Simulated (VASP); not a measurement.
# HgH2 in VASP: single point with PBE

Aim: the single point of HgH2 with PBE.

Everything below comes from runs of VASP 6.6.1. Logs are shortened: lines on timing, memory, paths and dates and some standing lists are left out, and cuts for length are marked.

## 1. The cell of the first run

The cell holds a molecule in a box, 3 atoms: a = 9.000 Å, b = 9.000 Å, c = 12.310 Å, α = 90.00°, β = 90.00°, γ = 90.00°.

## 2. Single point, PBE, non-collinear spin, zero start, spin-orbit coupling

INCAR reads:

```
  ALGO = Normal
  EDIFF = 1E-6
  ENCUT = 1000
  GGA = PE
  GGA_COMPAT = False
  ISIF = 2
  ISMEAR = 0
  LASPH = True
  LCHARG = False
  LNONCOLLINEAR = True
  LORBIT = 11
  LORBMOM = True
  LREAL = False
  LSORBIT = True
  LWAVE = False
  MAGMOM = 0 0 0 0 0 0 0 0 0
  NBANDS = 35
  NELM = 200
  NELMDL = -8
  PREC = Accurate
  SIGMA = 0.01
```

KPOINTS reads:

```
k-points
0
Gamma
  1 1 1
```

POSCAR reads:

```
HgH2
1.0
    9.0000000000      0.0000000000      0.0000000000
    0.0000000000      9.0000000000      0.0000000000
    0.0000000000      0.0000000000     12.3100000000
Hg H
1 2
Direct
    0.5000000000      0.5000000000      0.5000991100
    0.5000000000      0.5000000000      0.6346417500
    0.5000000000      0.5000000000      0.3655564600
```

Potentials or basis: VASP PAW PBE potentials, release 64 (Hg_sv_GW, H_h).

On the command line:

```
cat potpaw_PBE.64/Hg_sv_GW/POTCAR potpaw_PBE.64/H_h/POTCAR > POTCAR
mpirun -np 1 vasp_ncl > vasp.out
```

OUTCAR:

```text
EDIFF = 1E-6
   ENCUT = 1000
   GGA = PE
   ISIF = 2
   ISMEAR = 0
   LASPH = True
   LNONCOLLINEAR = True
   LORBIT = 11
   LREAL = False
   LSORBIT = True
   NELM = 200
   NELMDL = -8
   PREC = Accurate

 ion  position               nearest neighbor table
   1  0.500  0.500  0.500-   2 1.66   3 1.66
   2  0.500  0.500  0.635-   1 1.66
   3  0.500  0.500  0.366-   1 1.66

  LATTYP: Found a simple tetragonal cell.
 ALAT       =     9.0000000000
 C/A-ratio  =     1.3677777778

  Lattice vectors:

 A1 = (   9.0000000000,   0.0000000000,   0.0000000000)
 A2 = (   0.0000000000,   9.0000000000,   0.0000000000)
 A3 = (   0.0000000000,   0.0000000000,  12.3100000000)

Analysis of symmetry for initial positions (statically):
=====================================================================
 Subroutine PRICEL returns:
 Original cell was already a primitive cell.

 Routine SETGRP: Setting up the symmetry group for a
 simple tetragonal supercell.

 Subroutine GETGRP returns: Found 16 space group operations
 (whereof  8 operations were pure point group operations)
 out of a pool of 16 trial point group operations.

The static configuration has the point symmetry C_4v.
 The point group associated with its full space group is D_4h.

Analysis of symmetry for dynamics (positions and initial velocities):
=====================================================================
 Subroutine PRICEL returns:
 Original cell was already a primitive cell.

 Routine SETGRP: Setting up the symmetry group for a
 simple tetragonal supercell.

 Subroutine GETGRP returns: Found 16 space group operations
 (whereof  8 operations were pure point group operations)
 out of a pool of 16 trial point group operations.

The dynamic configuration has the point symmetry C_4v.
 The point group associated with its full space group is D_4h.

Analysis of structural, dynamic, and magnetic symmetry:
=====================================================================
 Subroutine PRICEL returns:
 Original cell was already a primitive cell.

 Routine SETGRP: Setting up the symmetry group for a
[... 205 lines left out ...]
      4.50000      4.50000      6.15622         0.000000     -0.000000      0.000000
      4.50000      4.50000      7.81244         0.000000      0.000000     -0.069270
      4.50000      4.50000      4.50000         0.000000      0.000000      0.069270
 -----------------------------------------------------------------------------------
    total drift:                                0.000000      0.000000     -0.000001

  FREE ENERGIE OF THE ION-ELECTRON SYSTEM (eV)
  ---------------------------------------------------
  free  energy   TOTEN  =        -9.7842724757 eV

  energy  without entropy=       -9.7842724757  energy(sigma->0) =       -9.78427248

 orbital moment (x)

 # of ion     p       d       f       tot
 ------------------------------------------------
  1         0.000  -0.000   0.000  -0.000
  2         0.000   0.000   0.000   0.000
  3         0.000   0.000   0.000   0.000
 ------------------------------------------------
            0.000  -0.000   0.000  -0.000

 orbital moment (y)

 # of ion     p       d       f       tot
 ------------------------------------------------
  1         0.000  -0.000   0.000  -0.000
  2         0.000   0.000   0.000   0.000
  3         0.000   0.000   0.000   0.000
 ------------------------------------------------
            0.000  -0.000   0.000  -0.000

 orbital moment (z)

 # of ion     p       d       f       tot
 ------------------------------------------------
  1         0.000   0.000   0.000   0.000
  2         0.000   0.000   0.000   0.000
  3         0.000   0.000   0.000   0.000
 ------------------------------------------------
            0.000   0.000   0.000   0.000

 Spin-Orbit-Coupling matrix elements

 Ion:    1  E_soc:     -7.7488595
 l=   1
     0.0000000    -1.1955361    -1.1657547
    -1.1955361     0.0000000    -1.1955361
    -1.1657547    -1.1955361     0.0000000
 l=   2
     0.0000000    -0.0203995     0.0000000    -0.0203995    -0.0810829
    -0.0203995     0.0000000    -0.0672274    -0.0204608    -0.0204005
     0.0000000    -0.0672274     0.0000000    -0.0672274     0.0000000
    -0.0203995    -0.0204608    -0.0672274     0.0000000    -0.0204005
    -0.0810829    -0.0204005     0.0000000    -0.0204005     0.0000000
 l=   3
     0.0000000    -0.0000000     0.0000000     0.0000000     0.0000000     0.0000000    -0.0000000
    -0.0000000     0.0000000    -0.0000000     0.0000000    -0.0000000    -0.0000000    -0.0000000
     0.0000000    -0.0000000     0.0000000    -0.0000022    -0.0000000    -0.0000000     0.0000000
     0.0000000     0.0000000    -0.0000022     0.0000000    -0.0000022     0.0000000     0.0000000
[... 29 lines left out ...]
 l=   2
     0.0000000     0.0000000     0.0000000     0.0000000     0.0000000
     0.0000000     0.0000000     0.0000000     0.0000000     0.0000000
     0.0000000     0.0000000     0.0000000     0.0000000     0.0000000
     0.0000000     0.0000000     0.0000000     0.0000000     0.0000000
     0.0000000     0.0000000     0.0000000     0.0000000     0.0000000
 l=   3
     0.0000000     0.0000000     0.0000000     0.0000000     0.0000000     0.0000000     0.0000000
     0.0000000     0.0000000     0.0000000     0.0000000     0.0000000     0.0000000     0.0000000
     0.0000000     0.0000000     0.0000000     0.0000000     0.0000000     0.0000000     0.0000000
     0.0000000     0.0000000     0.0000000     0.0000000     0.0000000     0.0000000     0.0000000
     0.0000000     0.0000000     0.0000000     0.0000000     0.0000000     0.0000000     0.0000000
     0.0000000     0.0000000     0.0000000     0.0000000     0.0000000     0.0000000     0.0000000
     0.0000000     0.0000000     0.0000000     0.0000000     0.0000000     0.0000000     0.0000000

 total charge

# of ion       s       p       d       f       tot
--------------------------------------------------
    1        2.661   6.447   8.818   0.017  17.943
    2        0.296   0.004   0.000   0.000   0.300
    3        0.296   0.004   0.000   0.000   0.300
--------------------------------------------------
tot          3.254   6.455   8.818   0.017  18.544

 magnetization (x)

# of ion       s       p       d       f       tot
--------------------------------------------------
    1       -0.000   0.000   0.000  -0.000  -0.000
    2        0.000   0.000   0.000   0.000   0.000
    3        0.000   0.000   0.000   0.000   0.000
--------------------------------------------------
tot         -0.000   0.000   0.000  -0.000  -0.000

 magnetization (y)

# of ion       s       p       d       f       tot
--------------------------------------------------
    1        0.000   0.000   0.000   0.000   0.000
    2        0.000  -0.000   0.000   0.000  -0.000
    3        0.000   0.000   0.000   0.000   0.000
--------------------------------------------------
tot          0.000   0.000   0.000   0.000   0.000

 magnetization (z)

# of ion       s       p       d       f       tot
--------------------------------------------------
    1        0.000   0.000   0.000   0.000   0.000
    2       -0.000   0.000   0.000   0.000  -0.000
    3       -0.000   0.000   0.000   0.000  -0.000
--------------------------------------------------
tot          0.000   0.000   0.000   0.000   0.000
```

It took 18 min on 1 thread of Intel Xeon Platinum 8488C (Sapphire Rapids), shared host; peak memory 5.7 GiB.

What came out:

```yaml
Free_energy: -9.7843 eV
Largest_force: 0.069 eV/Å
Net_moment: 0.00 μB per cell
Valence_electrons_inside_the_program's_atomic_spheres: Hg 17.94; H 0.30
```

Forces on the atoms (eV/Å):
```
Hg   0.000  0.000  0.000
H    0.000  0.000 -0.069
H    0.000  0.000  0.069
```

Moments on the atoms (μB; x, y, z):
```
Hg  0.00 0.00 0.00
H   0.00 0.00 0.00
H   0.00 0.00 0.00
```
